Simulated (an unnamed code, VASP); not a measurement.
W3C2 in VASP and in the unnamed code

INCAR

```
PREC = Accurate
ENCUT = 600
EDIFF = 1E-6
ISMEAR = 0
SIGMA = 0.1
LREAL = False
LASPH = True
NELM = 80
ALGO = Normal
ISIF = 3
LWAVE = False
LCHARG = False
GGA = PE
IBRION = 2
NSW = 90
EDIFFG = -0.04
```

KPOINTS

```
Automatic mesh
0
Gamma
  6 6 6
```

The input POSCAR:

```
W3C2
1.0
    2.2509756100      1.2996013700      4.7751417600
   -2.2509756100      1.2996013700      4.7751417600
    0.0000000000     -2.5992027500      4.7751417600
W C
3 2
Direct
    0.4050000000      0.4050000000      0.4050000000
    0.5950000000      0.5950000000      0.5950000000
    0.0000000000      0.0000000000      0.0000000000
    0.8012999900      0.8012999900      0.8012999900
    0.1987000100      0.1987000100      0.1987000100
```

Input for the unnamed code:

```yaml
crystal:
  lattice:
    - [2.25097561, 1.29960137, 4.77514176]
    - [-2.25097561, 1.29960137, 4.77514176]
    - [0.0, -2.59920275, 4.77514176]
  atoms:
    - { symbol: W, position: [0.405, 0.405, 0.405] }
    - { symbol: W, position: [0.595, 0.595, 0.595] }
    - { symbol: W, position: [0.0, 0.0, 0.0] }
    - { symbol: C, position: [0.80129999, 0.80129999, 0.80129999] }
    - { symbol: C, position: [0.19870001, 0.19870001, 0.19870001] }
basis:
  ecutwfc: 420
kpoints:
  mp_grid: { grid: [6, 6, 6] }
hamiltonian:
  xc: pbe
scf:
  occupations: { method: gaussian, width: 0.1 }
  lower_state_search: "off"
output:
  forces: true
  stress: true
  eigenvalues: true
relax:
  adjacent_minimum: "off"
  f_tol: 0.04
  max_steps: 70
  cell: { stress_tol: 0.4 }
```

Change from the starting cell: species swapped into the Li3Ga2 type (R-3m, No. 166).

Alike in both runs: task relaxation of cell and atoms; functional PBE; k mesh 6 × 6 × 6; occupations gaussian, width 0.1 eV; no spin polarisation.

|  | VASP | unnamed code |
| --- | --- | --- |
| version | VASP 6.6.1 | unnamed code |
| potentials or method | VASP PAW PBE potentials, release 64 (W_sv, C), cutoff 600 eV | scalar-relativistic, plane waves, PAW |
| valence electrons in the cell | 50 | 50 |

The unnamed code gave:

| Quantity | Value |
| --- | --- |
| gap on the k mesh at the Fermi level, each at its own relaxed structure (eV) | none |
| relaxed volume (Å³/atom) | 13.51 |
| relaxed length of the cell vector where the two differ most in proportion (Å) | 4.501 |

Problem. Which values does VASP return?

Solution. gap on the k mesh at the Fermi level, each at its own relaxed structure (eV): none; relaxed volume (Å³/atom): 13.54; relaxed length of the cell vector where the two differ most in proportion (Å): 4.504.

A gap of «none» marks a metal or a gap that the smearing closes.

Spin-orbit coupling is off throughout. Noted on VASP's run: the volume moved by over 15 %.

Run times:

|  | VASP | unnamed code |
| --- | --- | --- |
| wall time | not given | 20 s |
| run on | 1 core | 1 thread |
| processor | Intel Xeon 6975P-C (Granite Rapids) | AMD EPYC 9R45 (Zen 5) |
| launch command | `mpirun -np 1 vasp_std > vasp.out` | `dft run input.yaml --threads 1 --pin off --max-ram 2560MiB --backend cpu --events-out ev --progress --plain --runs-dir out` |

Each time is that of a single run on a shared host, so it is rough. The unnamed code's time covers its whole relaxation, of 12 steps. The unnamed code was a development build.
